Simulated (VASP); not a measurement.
# Sr4La (P1) in VASP: single point with PBE

Aim: the single point of Sr4La with PBE.

Program: VASP 6.6.1. These are calculated values, not measurements. Logs are shortened: lines on timing, memory, paths and dates and some standing lists are left out, and cuts for length are marked.

## 1. The cell of the first run

The typed cell holds 5 atoms: a = 4.694 Å, b = 4.727 Å, c = 9.515 Å, α = 90.44°, β = 88.85°, γ = 90.44°.

## 2. Single point, PBE

Contents of INCAR:

```
  ALGO = Normal
  EDIFF = 1E-6
  ENCUT = 400
  GGA = PE
  GGA_COMPAT = F
  ISIF = 2
  ISMEAR = -1
  LASPH = T
  LCHARG = F
  LMAXMIX = 6
  LREAL = F
  LWAVE = F
  NBANDS = 34
  NELM = 200
  PREC = Accurate
  SIGMA = 0.1
```

Contents of KPOINTS:

```
k-points
0
Gamma
  3 3 2
```

Contents of POSCAR:

```
Sr4La
1.0
    4.6935660000     -0.0180920000      0.0472850000
   -0.0180920000      4.7264350000     -0.0181790000
    0.0952350000     -0.0366160000      9.5145020000
Sr La
4 1
Direct
   -0.0341464285      0.0022793860      0.9512548372
    0.4301488047      0.5263519400      0.9822749489
    0.5056005277     -0.0527939403      0.6042043964
    1.0238860205      0.4685500717      0.3587588001
    0.4899917825      1.0625516546      0.2777856229
```

Potentials or basis: VASP PAW PBE potentials, release 64 (Sr_sv, La).

Command:

```bash
$ cat potpaw_PBE.64/Sr_sv/POTCAR potpaw_PBE.64/La/POTCAR > POTCAR
$ mpirun -np 1 vasp_std > vasp.out
```

OUTCAR:

```text
EDIFF = 1E-6
   ENCUT = 400
   GGA = PE
   ISIF = 2
   ISMEAR = -1
   LASPH = T
   LREAL = F
   NELM = 200
   PREC = Accurate

 ion  position               nearest neighbor table
   1  0.966  0.002  0.951-   2 3.16   2 3.30   2 3.37   2 3.55   5 3.80   3 3.99   5 4.01   3 4.13
                             4 4.46   4 4.66
   2  0.430  0.526  0.982-   1 3.16   1 3.30   1 3.37   1 3.55   5 3.60   5 3.78   4 4.03   3 4.13
                             3 4.51   4 4.59
   3  0.506  0.947  0.604-   5 3.16   4 3.97   1 3.99   4 4.03   4 4.13   1 4.13   2 4.13   4 4.15
                             2 4.51
   4  0.024  0.469  0.359-   5 3.01   5 3.25   5 3.62   5 3.87   3 3.97   3 4.03   2 4.03   3 4.13
                             3 4.15   1 4.46   2 4.59   1 4.66
   5  0.490  0.063  0.278-   4 3.01   3 3.16   4 3.25   2 3.60   4 3.62   2 3.78   1 3.80   4 3.87
                             1 4.01

  LATTYP: Found a triclinic cell.
 ALAT       =     6.6354651751
 B/A-ratio  =     0.7123094556
 C/A-ratio  =     1.5861562061
 COS(alpha) =     0.0035473067
 COS(beta)  =     0.3051518258
 COS(gamma) =     0.7068479668

  Lattice vectors:

 A1 = (  -4.6754740000,  -4.7083430000,  -0.0291060000)
 A2 = (   0.0180920000,  -4.7264350000,   0.0181790000)
 A3 = (  -4.5983310000,  -0.0185240000,   9.4672170000)

Analysis of symmetry for initial positions (statically):
=====================================================================
 Subroutine PRICEL returns:
 Original cell was already a primitive cell.

 Routine SETGRP: Setting up the symmetry group for a
 triclinic supercell.

 Subroutine GETGRP returns: Found  1 space group operations
 (whereof  1 operations were pure point group operations)
 out of a pool of  2 trial point group operations.

The static configuration has the point symmetry C_1 .

Analysis of symmetry for dynamics (positions and initial velocities):
=====================================================================
 Subroutine PRICEL returns:
 Original cell was already a primitive cell.

 Routine SETGRP: Setting up the symmetry group for a
 triclinic supercell.

 Subroutine GETGRP returns: Found  1 space group operations
 (whereof  1 operations were pure point group operations)
 out of a pool of  2 trial point group operations.

The dynamic configuration has the point symmetry C_1 .

 Subroutine INISYM returns: Found  1 space group operations
[... 86 lines left out ...]
   ENCUT  =  400.0 eV  29.40 Ry    5.42 a.u.   7.65  7.71 15.52*2*pi/ulx,y,z
   NELM   =    200;   NELMIN=  2; NELMDL= -5     # of ELM steps
   EDIFF  = 0.1E-05   stopping-criterion for ELM
   LREAL  =      F    real-space projection
   EDIFFG = 0.1E-04   stopping-criterion for IOM
   NSW    =      0    number of steps for IOM
   IBRION =     -1    ionic relax: 0-MD 1-quasi-New 2-CG
   NFREE  =      0    steps in history (QN), initial steepest desc. (CG)
   ISIF   =      2    stress and relaxation
   ISYM   =      2    0-nonsym 1-usesym 2-fastsym
   POTIM  = 0.5000    time-step for ionic-motion
   TEBEG  =    0.0;   TEEND  =   0.0 temperature during run
   PSTRESS=    0.0 pullay stress
   NELECT =      51.0000    total number of electrons
   NUPDOWN=      -1.0000    fix difference up-down
   EMIN   =  10.00;   EMAX   =-10.00  energy-range for DOS
   EFERMI =   0.00;   METHOD = LEGACY
   ISMEAR =    -1;   SIGMA  =   0.10  broadening in eV -4-tet -1-fermi 0-gaus
   EFERMI_NEDOS =   21; number of points for ismear=-14 and -15
   IALGO  =     38    algorithm
   IMIX   =      4    mixing-type and parameters
     AMIX     =   0.40;   BMIX     =  1.00
     AMIX_MAG =   1.60;   BMIX_MAG =  1.00
  volume/ion in A,a.u.               =      42.21       284.83
  Fermi-wavevector in a.u.,A,eV,Ry     =   1.019709  1.926970 14.147420  1.039806
  Thomas-Fermi vector in A             =   2.153238
   LORBIT       =      0    0 simple, 1 ext, 2 COOP (PROOUT), +10 PAW based schemes
   GGA     = PE    functional components
   LHFCALC =     F    Hartree Fock is set to
   AEXX    =    0.0000 exact exchange contribution
   IVDW    =     0    specifies the selected vdW correction
   LEPSILON=     F    determine dielectric tensor
   LRPA    =     F    only Hartree local field effects (RPA)
 non-spin polarized calculation
  energy-cutoff  :      400.00
  volume of cell :      211.04
 maximum number of plane-waves:      3843
 NGX is ok and might be reduce to    30
   NGX = 15   NGY = 15   NGZ = 31

 number of electron      51.0000000 magnetization

 Free energy of the ion-electron system (eV)
  ---------------------------------------------------
  ext. energy  EPLUGINS =         0.00000000
  ---------------------------------------------------
  free energy    TOTEN  =        -8.59539076 eV

  energy without entropy =       -8.37986864  energy(sigma->0) =       -8.48762970

 E-fermi :   3.1241     XC(G=0):  -8.2717

 val. band max:        3.0513842117   @ k =   0.3333   0.3333   0.5000
 cond. band min:       3.1260262386   @ k =   0.0000   0.3333   0.5000
 fundamental gap:      0.0746420270
 Fermi energy:         3.1241108577

 k-point     1 :       0.0000    0.0000    0.0000
  band No.  band energies     occupation
      1     -33.1014      2.00000
      2     -33.0327      2.00000
      3     -32.8124      2.00000
      4     -32.5481      2.00000
      5     -29.8569      2.00000
      6     -15.4730      2.00000
[... 359 lines left out ...]
     33       4.6395      0.00000
     34       4.7270      0.00000

------------------------ aborting loop because EDIFF is reached ----------------------------------------

  FORCE on cell =-STRESS in cart. coord.  units (eV):
  Direction    XX          YY          ZZ          XY          YZ          ZX
  --------------------------------------------------------------------------------------
  -------------------------------------------------------------------------------------
  Total        6.1848837      5.6798014      4.5815596     -0.4080140      0.0449549      0.0171430
  in kB       46.9543622     43.1198814     34.7822561     -3.0975578      0.3412881      0.1301465
  external PRESSURE =      41.6188332 kB  Pullay stress =       0.0000000 kB

 VOLUME and BASIS-vectors are now :
 -----------------------------------------------------------------------------
  energy-cutoff  :      400.00
  volume of cell :      211.04
      direct lattice vectors                 reciprocal lattice vectors
     4.693566000 -0.018092000  0.047285000     0.213082188  0.000807451 -0.002129730
    -0.018092000  4.726435000 -0.018179000     0.000807451  0.211582147  0.000806179
     0.095235000 -0.036616000  9.514502000    -0.001057429  0.000400249  0.105114840

 POSITION                                       TOTAL-FORCE (eV/Angst)
 -----------------------------------------------------------------------------------
      4.62385     -0.04153      9.09635        -0.360593      0.312953     -0.135003
      2.10296      2.44402      9.35663         0.445896     -0.310396     -0.096084
      2.41347      4.44564      5.75539         0.076217     -0.091290      0.958649
      0.13780      2.20100      3.40602        -0.523197      0.822900      0.344221
      2.32513      0.27661      2.66502         0.361676     -0.734168     -1.071784
 -----------------------------------------------------------------------------------
    total drift:                               -0.000126      0.000591      0.000351

  FREE ENERGIE OF THE ION-ELECTRON SYSTEM (eV)
  ---------------------------------------------------
  free  energy   TOTEN  =        -8.5953907648 eV

  energy  without entropy=       -8.3798686356  energy(sigma->0) =       -8.48762970
```

It took 80 s on 1 thread of Intel Xeon (Emerald Rapids), shared host; peak memory 0.26 GiB.

What came out:

```yaml
Free_energy: -8.5954 eV
Pressure: 4.2 GPa
Largest_force: 1.349 eV/Å
Band_gap_on_the_k_mesh: zero (an odd number of electrons rules out a gap without spin polarisation)
```

Forces on the atoms (eV/Å):
```
Sr  -0.361  0.313 -0.135
Sr   0.446 -0.310 -0.096
Sr   0.076 -0.091  0.959
Sr  -0.523  0.823  0.344
La   0.362 -0.734 -1.072
```

Stress tensor (GPa, compression positive):
```
 4.70 -0.31  0.01
-0.31  4.31  0.03
 0.01  0.03  3.48
```

Levels at points of the mesh, in eV from the Fermi level:
```
           k point  band 23  band 24  band 25  band 26  band 27  band 28
(0.00, 0.00, 0.00)    -1.24    -1.21    -0.93     0.33     0.45     0.53
(0.00, 0.00, 0.50)    -1.21    -1.08    -0.56     0.27     0.38     0.55
```

Caveat: the k points lie up to 0.45 Å⁻¹ apart, too coarse for converged energies and pressures of a metal; spin-orbit coupling is left out, which moves the levels of the heavy elements; forces of over 1 eV/Å act on the atoms, so gaps and moduli don't describe the material at rest.

The gap in the log of VASP goes by the Fermi energy; the results here count the filled bands.